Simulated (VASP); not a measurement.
Crystal: Ga2SnSe.

```
Ga Sn Se
1.0
     3.97000    0.00000    0.00000
    -1.98500    3.43812    0.00000
     0.00000    0.00000    6.49000
Ga Sn Se
2 1 1
Direct
  0.66667 0.33333 0.00000
  0.00000 0.00000 0.50000
  0.66667 0.33333 0.37500
  0.00000 0.00000 0.87500
```

| Item | Value |
| --- | --- |
| Program | VASP 6.6.1 |
| Task | relaxation of cell and atoms |
| Functional | PBE |
| Potentials or basis | VASP PAW PBE potentials, release 64 (Ga_d, Sn_d, Se) |
| Cutoff | 500 eV |
| k mesh | 4 × 4 × 2 |
| Occupations | gaussian, width 0.15 eV |
| Spin | no spin polarisation |

At the start: pressure 18.4 GPa; volume 22.15 Å³/atom.

Question: How do energy, volume and symmetry change on relaxing?

Answer: Over 8 steps the energy falls by 313.9 meV/atom and the volume is 28.78 Å³/atom (+29.9 %); space group P3m1 (No. 156, to 0.1 Å) before and after.

The path:
```
step  energy change (eV)  largest force (eV/Å)  pressure (GPa)  volume (Å³)
   1              0.0000                0.5960           18.40        88.58
   2             -1.1082                0.4458           -2.75       125.36
   3             -1.2025                0.4871            0.16       114.37
   4             -1.2029                0.4846           -0.08       115.13
   5             -1.2215                0.3607           -0.09       115.19
   6             -1.2510                0.1885           -0.07       115.34
   7             -1.2520                0.1583           -0.06       115.37
   8             -1.2556                0.0629            0.02       115.10
```

Final structure:
```xyz
4
Lattice="4.3822 0.0000 0.0000 -2.1911 3.7951 0.0000 0.0000 0.0000 6.9211" Properties=species:S:1:pos:R:3 pbc="T T T"
Ga    2.1911    1.2650    0.0184
Ga    0.0000    0.0000    3.3914
Sn    2.1911    1.2650    2.7194
Se    0.0000    0.0000    5.9827
```

Caveat: the k points lie up to 0.45 Å⁻¹ apart in the final cell, too coarse for converged energies and pressures of a metal; the volume moved by over 15 % at a fixed basis, so the end points are rough; the relaxation stopped at a loose force limit of 0.08 eV/Å, so its end isn't a converged minimum.

Run time: the PBE cell relaxation behind this (4 atoms in its input) took 2.9 min (wall time) on one MPI rank of Intel Xeon 8481C. Launch command: `mpirun -np 1 vasp_std > vasp.out`. The host was shared with other jobs, which can slow a run.
